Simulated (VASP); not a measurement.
# TbMo (Fm-3m) in VASP: further runs

Runs on TbMo. Level: PBE. Tasks: relaxation of cell and atoms, single point.

Program: VASP 6.6.1. These are calculated values, not measurements. Logs are shortened: lines on timing, memory, paths and dates and some standing lists are left out, and cuts for length are marked.

### 1 The cell of the first run

The structure is cubic, space group Fm-3m (No. 225). The conventional cell has a = 5.754 Å, b = 5.754 Å, c = 5.754 Å, α = 90.00°, β = 90.00°, γ = 90.00°. Tb (site symmetry m-3m) has 6 Mo at 2.88 Å within 3.8 Å. Within 3.8 Å of Mo (site symmetry m-3m) lie 6 Tb at 2.88 Å.

The cell was generated, and may not be a known phase.

### 2 Relaxation of cell and atoms, PBE

The input, INCAR:

```
SYSTEM = TbMo
PREC = Accurate ; ENCUT = 690
EDIFF = 1E-7 ; ISMEAR = 0
SIGMA = 0.1 ; LREAL = .False.
LASPH = .True. ; NELM = 300
ALGO = All ; ISIF = 3
LWAVE = .False. ; LCHARG = .False.
GGA = PE ; IBRION = 2
NSW = 100 ; EDIFFG = -0.01
GGA_COMPAT = .False. ; NELMIN = 4
LMAXMIX = 6 ; ISEARCH = 1
KPAR = 4
```

The input, KPOINTS:

```
regular mesh
0
Gamma
  16 16 16
  0 0 0
```

The input, POSCAR:

```
TbMo
1.0
    0.0000000000      2.8770273107      2.8770273107
    2.8770273107      0.0000000000      2.8770273107
    2.8770273107      2.8770273107      0.0000000000
Tb Mo
1 1
Direct
    0.5000000000      0.5000000000      0.5000000000
    0.0000000000      0.0000000000      0.0000000000
```

Potentials or basis: VASP PAW PBE potentials, release 64 (Tb, Mo_sv).

Command:

```bash
> cat potpaw_PBE.64/Tb/POTCAR potpaw_PBE.64/Mo_sv/POTCAR > POTCAR
> mpirun -np 4 vasp_std > vasp.out
```

OUTCAR:

```text
SYSTEM = TbMo
   PREC = Accurate
   ENCUT = 690
   EDIFF = 1E-7
   ISMEAR = 0
   LREAL = .False.
   LASPH = .True.
   NELM = 300
   ISIF = 3
   GGA = PE
   IBRION = 2
   NSW = 100
   EDIFFG = -0.01
   NELMIN = 4

 ion  position               nearest neighbor table
   1  0.500  0.500  0.500-   2 2.88   2 2.88   2 2.88   2 2.88   2 2.88   2 2.88
   2  0.000  0.000  0.000-   1 2.88   1 2.88   1 2.88   1 2.88   1 2.88   1 2.88

  LATTYP: Found a face centered cubic cell.
 ALAT       =     5.7540546214

  Lattice vectors:

 A1 = (   0.0000000000,   2.8770273107,   2.8770273107)
 A2 = (   2.8770273107,   0.0000000000,   2.8770273107)
 A3 = (   2.8770273107,   2.8770273107,   0.0000000000)

Analysis of symmetry for initial positions (statically):
=====================================================================
 Subroutine PRICEL returns:
 Original cell was already a primitive cell.

 Routine SETGRP: Setting up the symmetry group for a
 face centered cubic supercell.

 Subroutine GETGRP returns: Found 48 space group operations
 (whereof 48 operations were pure point group operations)
 out of a pool of 48 trial point group operations.

The static configuration has the point symmetry O_h .

Analysis of symmetry for dynamics (positions and initial velocities):
=====================================================================
 Subroutine PRICEL returns:
 Original cell was already a primitive cell.

 Routine SETGRP: Setting up the symmetry group for a
 face centered cubic supercell.

 Subroutine GETGRP returns: Found 48 space group operations
 (whereof 48 operations were pure point group operations)
 out of a pool of 48 trial point group operations.

The dynamic configuration has the point symmetry O_h .

 Subroutine INISYM returns: Found 48 space group operations
 (whereof 48 operations are pure point group operations),
 and found     1 'primitive' translations

----------------------------------------------------------------------------------------

                                     Primitive cell

  volume of cell :      47.6280

  direct lattice vectors                    reciprocal lattice vectors
     0.000000000  2.877027311  2.877027311    -0.173790495  0.173790495  0.173790495
     2.877027311  0.000000000  2.877027311     0.173790495 -0.173790495  0.173790495
     2.877027311  2.877027311  0.000000000     0.173790495  0.173790495 -0.173790495

  length of vectors
     4.068731042  4.068731042  4.068731042     0.301013967  0.301013967  0.301013967

  position of ions in fractional coordinates (direct lattice)
     0.500000000  0.500000000  0.500000000
     0.000000000  0.000000000  0.000000000

  ion indices of the primitive-cell ions
   primitive index   ion index
                 1           1
                 2           2

----------------------------------------------------------------------------------------

 KPOINTS: regular mesh

Automatic generation of k-mesh.
 Grid dimensions read from file:
 generate k-points for:   16   16   16

 Generating k-lattice:

  Cartesian coordinates                     Fractional coordinates (reciprocal lattice)
    -0.010861906  0.010861906  0.010861906     0.062500000  0.000000000  0.000000000
     0.010861906 -0.010861906  0.010861906     0.000000000  0.062500000  0.000000000
     0.010861906  0.010861906 -0.010861906     0.000000000  0.000000000  0.062500000

  Length of vectors
     0.018813373  0.018813373  0.018813373

  Shift w.r.t. Gamma in fractional coordinates (k-lattice)
     0.000000000  0.000000000  0.000000000

 Subroutine IBZKPT returns following result:
 ===========================================

 Found    145 irreducible k-points:

 Following reciprocal coordinates:
            Coordinates               Weight
  0.000000  0.000000  0.000000      1.000000
  0.062500  0.000000  0.000000      8.000000
  0.125000  0.000000  0.000000      8.000000
  0.187500  0.000000  0.000000      8.000000
  0.250000  0.000000  0.000000      8.000000
  0.312500  0.000000  0.000000      8.000000
[... 16 lines left out ...]
 -0.125000  0.062500  0.000000     24.000000
 -0.062500  0.062500  0.000000     12.000000
 [... further k-points ...]
   k-points           NKPTS =    145   k-points in BZ     NKDIM =    145   number of bands    NBANDS=     20
   number of dos      NEDOS =    301   number of ions     NIONS =      2
   total plane-waves  NPLWV =  46656
   dimension x,y,z NGX =    36 NGY =   36 NGZ =   36
   dimension x,y,z NGXF=    72 NGYF=   72 NGZF=   72
   ions per type =               1   1
   NGX,Y,Z   is equivalent  to a cutoff of  14.71, 14.71, 14.71 a.u.
   NGXF,Y,Z  is equivalent  to a cutoff of  29.42, 29.42, 29.42 a.u.
 SYSTEM =  TbMo
   PREC   = accura    normal or accurate (medium, high low for compatibility)
   ISTART =      0    job   : 0-new  1-cont  2-samecut
   ICHARG =      2    charge: 1-file 2-atom 10-const
   ISPIN  =      1    spin polarized calculation?
   LNONCOLLINEAR =      F non collinear calculations
   LSORBIT =      F    spin-orbit coupling
   LASPH  =      T    aspherical Exc in radial PAW
   ENCUT  =  690.0 eV  50.71 Ry    7.12 a.u.   8.71  8.71  8.71*2*pi/ulx,y,z
   NELM   =    300;   NELMIN=  4; NELMDL= -5     # of ELM steps
   EDIFF  = 0.1E-06   stopping-criterion for ELM
   LREAL  =      F    real-space projection
   EDIFFG = -.1E-01   stopping-criterion for IOM
   NSW    =    100    number of steps for IOM
   IBRION =      2    ionic relax: 0-MD 1-quasi-New 2-CG
   NFREE  =      1    steps in history (QN), initial steepest desc. (CG)
   ISIF   =      3    stress and relaxation
   ISYM   =      2    0-nonsym 1-usesym 2-fastsym
   POTIM  = 0.5000    time-step for ionic-motion
   TEBEG  =    0.0;   TEEND  =   0.0 temperature during run
   PSTRESS=    0.0 pullay stress
   NELECT =      33.0000    total number of electrons
   NUPDOWN=      -1.0000    fix difference up-down
   EMIN   =  10.00;   EMAX   =-10.00  energy-range for DOS
   EFERMI =   0.00;   METHOD = LEGACY
   ISMEAR =     0;   SIGMA  =   0.10  broadening in eV -4-tet -1-fermi 0-gaus
   EFERMI_NEDOS =   21; number of points for ismear=-14 and -15
   IALGO  =     58    algorithm
   IMIX   =      4    mixing-type and parameters
     AMIX     =   0.40;   BMIX     =  1.00
     AMIX_MAG =   1.60;   BMIX_MAG =  1.00
  volume/ion in A,a.u.               =      23.81       160.70
  Fermi-wavevector in a.u.,A,eV,Ry     =   1.448635  2.737522 28.552397  2.098542
  Thomas-Fermi vector in A             =   2.566453
   LORBIT       =      0    0 simple, 1 ext, 2 COOP (PROOUT), +10 PAW based schemes
   GGA     = PE    functional components
   LHFCALC =     F    Hartree Fock is set to
   AEXX    =    0.0000 exact exchange contribution
   IVDW    =     0    specifies the selected vdW correction
   LEPSILON=     F    determine dielectric tensor
   LRPA    =     F    only Hartree local field effects (RPA)
 conjugate gradient relaxation of ions
 non-spin polarized calculation
 Gauss-broadening in eV      SIGMA  =   0.10
  energy-cutoff  :      690.00
  volume of cell :       47.63
 maximum number of plane-waves:      1980
   NGX = 17   NGY = 17   NGZ = 17

--------------------------------------- Ionic step        1  -------------------------------------------

 number of electron      33.0000001 magnetization

 Free energy of the ion-electron system (eV)
  ---------------------------------------------------
  ext. energy  EPLUGINS =         0.00000000
  ---------------------------------------------------
  free energy    TOTEN  =       -12.93568009 eV

  energy without entropy =      -12.76422331  energy(sigma->0) =      -12.84995170

------------------------ aborting loop because EDIFF is reached ----------------------------------------

  FORCE on cell =-STRESS in cart. coord.  units (eV):
  Direction    XX          YY          ZZ          XY          YZ          ZX
  --------------------------------------------------------------------------------------
  -------------------------------------------------------------------------------------
  Total       -2.2038203     -2.2038203     -2.2038203      0.0000000      0.0000000     -0.0000000
  in kB      -74.1352587    -74.1352587    -74.1352587      0.0000000      0.0000000     -0.0000000
  external PRESSURE =     -74.1352587 kB  Pullay stress =       0.0000000 kB
[... 57 lines left out ...]
  energy  without entropy=      -12.9087042257  energy(sigma->0) =      -12.98531378

--------------------------------------- Ionic step        3  -------------------------------------------

 number of electron      33.0000002 magnetization

 Free energy of the ion-electron system (eV)
  ---------------------------------------------------
  ext. energy  EPLUGINS =         0.00000000
  ---------------------------------------------------
  free energy    TOTEN  =       -13.07848993 eV

  energy without entropy =      -12.92062630  energy(sigma->0) =      -12.99955811

 E-fermi :   6.0842     XC(G=0): -11.8443

 val. band max:        6.0844675324   @ k =   0.5000   0.2500   0.1250
 cond. band min:       6.0855294207   @ k =  -0.2500   0.3125   0.0625
 fundamental gap:      0.0010618883
 Fermi energy:         6.0842118826

 k-point     1 :       0.0000    0.0000    0.0000
  band No.  band energies     occupation
      1     -54.1650      2.00000
      2     -36.8346      2.00000
      3     -28.3314      2.00000
      4     -28.3314      2.00000
      5     -28.3314      2.00000
      6     -13.8340      2.00000
[... 12 lines left out ...]
     19       6.1057      0.77365
[... 513 lines left out ...]
      4     -28.3305      2.00000
      5     -28.3297      2.00000
      6     -13.8867      2.00000
[... 12 lines left out ...]
     19       6.1062      0.76882
     20       6.1296      0.53172

 [... further k-points ...]
[... 5 lines left out ...]
  --------------------------------------------------------------------------------------
  -------------------------------------------------------------------------------------
  Total       -0.0075407     -0.0075407     -0.0075407      0.0000000      0.0000000     -0.0000000
  in kB       -0.2871966     -0.2871966     -0.2871966      0.0000000      0.0000000     -0.0000000
  external PRESSURE =      -0.2871966 kB  Pullay stress =       0.0000000 kB
[... 17 lines left out ...]
  FREE ENERGIE OF THE ION-ELECTRON SYSTEM (eV)
  ---------------------------------------------------
  free  energy   TOTEN  =       -13.0784899323 eV

  energy  without entropy=      -12.9206272730  energy(sigma->0) =      -12.99955860

 reached required accuracy - stopping structural energy minimisation
```

Wall time 74 min (4 MPI ranks of AMD EPYC 7R43 (Zen 3), shared host); peak memory 0.56 GiB.

What came out:

| Item | Value |
| --- | --- |
| Free energy | -13.0785 eV |
| Relaxed volume | 21.03 Å³/atom |
| Relaxed cell | a = 3.904 Å, b = 3.904 Å, c = 3.904 Å, α = 60.00°, β = 60.00°, γ = 60.00° |
| Space group after relaxing (to 0.1 Å) | Fm-3m (No. 225) |
| Energy gained by relaxing | 71.4 meV/atom |
| Ionic steps | 3 |
| Pressure after relaxing | 0.0 GPa |
| Band gap on the k mesh | zero (an odd number of electrons rules out a gap without spin polarisation) |

The path:
```tsv
step	energy change (eV)	largest force (eV/Å)	pressure (GPa)	volume (Å³)
1	0.0000	0.0000	-7.41	47.63
2	-0.1262	0.0000	3.36	40.43
3	-0.1428	0.0000	-0.03	42.07
```

Final structure:
```
Tb Mo
1.0
     0.00000    2.76040    2.76040
     2.76040    0.00000    2.76040
     2.76040    2.76040    0.00000
Tb Mo
1 1
Direct
  0.50000 0.50000 0.50000
  0.00000 0.00000 0.00000
```

Levels at points of the mesh, in eV from the Fermi level:
| k point | band 13 | band 14 | band 15 | band 16 | band 17 | band 18 | band 19 | band 20 |
| --- | --- | --- | --- | --- | --- | --- | --- | --- |
| (0.00, 0.00, 0.00) | -1.93 | -1.93 | -0.22 | -0.11 | -0.11 | -0.11 | 0.02 | 0.02 |
| (0.50, 0.00, 0.00) | -0.54 | -0.54 | -0.14 | 0.02 | 0.03 | 0.76 | 0.76 | 1.49 |
| (0.50, 0.50, 0.00) | -0.17 | -0.11 | -0.09 | -0.09 | -0.06 | -0.06 | -0.03 | 0.99 |

Caveat: spin-orbit coupling is left out, which moves the levels of the heavy elements; semilocal functionals describe open f shells poorly, which spoils levels, moments and volumes.

### 3 Single point, PBE, collinear spin

The input, INCAR:

```
ALGO     = All            # electronic algorithm
EDIFF    = 1E-6           # SCF threshold, eV
ENCUT    = 690            # plane-wave cutoff, eV
GGA      = PE             # functional
GGA_COMPAT= F            
ISEARCH  = 1            
ISIF     = 2              # what is computed and relaxed
ISMEAR   = 0              # smearing method
ISPIN    = 2              # spin polarisation
KPAR     = 4            
LASPH    = T              # aspherical terms in the spheres
LCHARG   = F              # write CHGCAR
LMAXMIX  = 6              # l up to which the mixer works
LORBIT   = 11             # projections on sites
LREAL    = F              # projectors in reciprocal space
LWAVE    = F              # write WAVECAR
MAGMOM   = 0 1            # initial moments
NBANDS   = 28             # bands
NELM     = 300            # most SCF steps
PREC     = Accurate       # precision mode
SIGMA    = 0.1            # smearing width, eV
```

The input, KPOINTS:

```
k-points
0
Gamma
  6 6 6
```

POSCAR is that of step 2.

Potentials or basis: VASP PAW PBE potentials, release 64 (Tb, Mo_sv).

Command:

```bash
> cat potpaw_PBE.64/Tb/POTCAR potpaw_PBE.64/Mo_sv/POTCAR > POTCAR
> mpirun -np 4 vasp_std > vasp.out
```

It took 2.3 min on 4 MPI ranks of AMD EPYC 9R45 (Zen 5), shared host; peak memory 0.31 GiB.

It converged, with:

| Property | Result |
| --- | --- |
| Free energy | -18.0337 eV |
| Pressure | -3.5 GPa |
| Net moment | -5.35 μB per cell |
| Site moments | Tb -5.88; Mo +0.64 μB |
| Valence electrons inside the program's atomic spheres | Tb 16.39; Mo 12.49 |

Levels at points of the mesh, in eV from the Fermi level:
Spin up:
| k point | band 11 | band 12 | band 13 | band 14 | band 15 | band 16 | band 17 | band 18 |
| --- | --- | --- | --- | --- | --- | --- | --- | --- |
| (0.00, 0.00, 0.00) | -1.84 | -1.69 | -1.69 | -1.69 | 0.23 | 0.24 | 0.24 | 0.24 |
| (0.50, 0.00, 0.00) | -0.61 | -0.61 | -0.30 | -0.30 | 0.07 | 0.35 | 0.40 | 0.76 |
| (0.50, 0.50, 0.00) | -1.12 | -0.43 | 0.18 | 0.23 | 0.24 | 0.24 | 0.29 | 0.29 |
Spin down:
| k point | band 16 | band 17 | band 18 | band 19 | band 20 | band 21 | band 22 | band 23 |
| --- | --- | --- | --- | --- | --- | --- | --- | --- |
| (0.00, 0.00, 0.00) | -4.24 | -1.72 | -1.72 | -1.52 | -1.52 | -1.52 | 5.86 | 5.86 |
| (0.50, 0.00, 0.00) | -1.59 | -1.44 | 0.24 | 0.24 | 1.12 | 1.12 | 1.70 | 1.70 |
| (0.50, 0.50, 0.00) | -2.92 | -1.86 | -0.96 | -0.36 | 1.21 | 1.25 | 1.25 | 5.15 |

Caveat: the magnetic or orbital state may not be the lowest; the cell stands under tension; spin-orbit coupling is left out, which moves the levels of the heavy elements; semilocal functionals describe open f shells poorly, which spoils levels, moments and volumes.
